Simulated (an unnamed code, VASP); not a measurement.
Cs: VASP beside the unnamed code

```xyz
4
Lattice="3.9069 -3.5771 0.0000 3.9069 3.5771 0.0000 0.0000 0.0000 15.6355" Properties=species:S:1:pos:R:3 pbc="T T T"
Cs    3.9069   -1.7933    1.9539
Cs    3.9069   -1.7838    9.7717
Cs    3.9069    1.7933   13.6816
Cs    3.9069    1.7838    5.8638
```

Alike in both runs: functional PBEsol; k mesh 8 × 8 × 4; occupations gaussian, width 0.1 eV; no spin polarisation.

The unnamed code relaxed the structure, and its values are those at the end. VASP's run is a single point on that final structure, the one shown.

```csv
,VASP,unnamed code
version,VASP 6.6.1,unnamed code
potentials or method,"VASP PAW PBE potentials, release 64 (Cs_sv)","scalar-relativistic, plane waves, PAW"
plane-wave cutoff (eV),520,420
valence electrons in the cell,36,36
```

```csv
,VASP,unnamed code,unnamed code less VASP
gap on the k mesh at the Fermi level (eV),none,none,-
pressure (GPa),0.0,0.0,+0.01
```

VASP's potentials were made for PBE, not for PBEsol. A gap of «none» marks a metal or a gap that the smearing closes.

Neither program's run includes spin-orbit coupling.
